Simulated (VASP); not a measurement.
Input of a VASP 6.6.1 run:

File INCAR:

```
PREC = Accurate
ENCUT = 600
EDIFF = 1E-8
ISMEAR = 0
SIGMA = 0.01
LREAL = False
LASPH = True
NELM = 80
ALGO = Normal
ISIF = 3
LWAVE = False
LCHARG = False
GGA = CA
IBRION = 6
NFREE = 2
POTIM = 0.015
NSW = 1
```

Contents of KPOINTS:

```
regular mesh
0
Gamma
  10 10 10
```

POSCAR

```
GaP
1.0
    0.0000000000      2.5481060573      2.5481060573
    2.5481060573      0.0000000000      2.5481060573
    2.5481060573      2.5481060573      0.0000000000
Ga P
1 1
Direct
    0.0000000000      0.0000000000      0.0000000000
    0.7500000000      0.7500000000      0.7500000000
```

Potentials or basis: VASP PAW LDA potentials, release 64 (Ga_d, P).

Command:

```console
$ cat potpaw_LDA.64/Ga_d/POTCAR potpaw_LDA.64/P/POTCAR > POTCAR
$ mpirun -np 1 vasp_std > vasp.out
```

**Question.** What does it give for the elastic constants C11, C12, C44?

**Answer.** 226, 153, 76 GPa.

**Question.** Predict the Voigt bulk modulus.

**Answer.** 178 GPa.

**Question.** Estimate the highest phonon frequency at Γ, LO-TO splitting left out.

**Answer.** 446 cm⁻¹.

Elastic tensor in Voigt notation (GPa, in the Cartesian axes of the cell as first typed):
```
226 153 153   0   0   0
153 226 153   0   0   0
153 153 226   0   0   0
  0   0   0  76   0   0
  0   0   0   0  76   0
  0   0   0   0   0  76
```

Pressure term: the cell is under a pressure of 22.2 GPa, the mean of the first three numbers on the first "in kB" line of OUTCAR. With IBRION = 6, VASP's tables follow a convention in which the nine constants of the upper-left block (C11, C12, …, C33) lack the cell's pressure, while stability, moduli and sound speeds follow from the slopes of stress against strain, which include it. So 22.2 GPa was added to those nine, and the others, such as C44, are unchanged. That makes C11 226 GPa in place of 204, and the Voigt bulk modulus 178 GPa in place of 155.

Caveat: the cell is under stress, which shifts elastic constants.

Time and hardware: the LDA elastic-constant run behind this (2 atoms in its input) took 26 min on one MPI rank of Intel Xeon Platinum 8375C (Ice Lake). The host was shared with other jobs.
